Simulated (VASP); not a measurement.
Input of a VASP 6.6.1 run:

File INCAR:

```
PREC = Accurate
ENCUT = 520
EDIFF = 1E-7
ISMEAR = 0
SIGMA = 0.15
LREAL = False
LASPH = True
NELM = 100
ALGO = Normal
ISIF = 2
LWAVE = False
LCHARG = True
GGA = PE
LELF = True
LVHAR = True
NBANDS = 15
```

KPOINTS

```
regular mesh
0
Gamma
  24 24 24
```

POSCAR

```
TiC
1.0
    0.0000000000      2.2206230637      2.0581384493
    2.2206230637      0.0000000000      2.0581384493
    2.2206230637      2.2206230637      0.0000000000
Ti C
1 1
Direct
    0.0000000000      0.0000000000      0.0000000000
    0.5000000000      0.5000000000      0.5000000000
```

Potentials or basis: VASP PAW PBE potentials, release 64 (Ti_sv, C).

Run with:

```bash
$ cat potpaw_PBE.64/Ti_sv/POTCAR potpaw_PBE.64/C/POTCAR > POTCAR
$ mpirun -np 1 vasp_std > vasp.out
```

Q: Estimate the band gap on the k mesh.

A: Zero (bands 8 and 9 overlap by 1.92 eV).

Q: Estimate the pressure.

A: 3.5 GPa.

Stress tensor (GPa, compression positive):
```
-8.00  0.00  0.00
 0.00 -8.00  0.00
 0.00  0.00 26.46
```

Caveat: the cell differs from its parent crystal (strain +0.025 along x and y, -0.050 along z); the stress differs along the axes, from -8 to 26 GPa.

Time and hardware: the PBE single point behind this (2 atoms in its input) took 3.3 min of wall time on one MPI rank of Intel Xeon Platinum 8259CL (Skylake/Cascade Lake). The host was shared with other jobs.
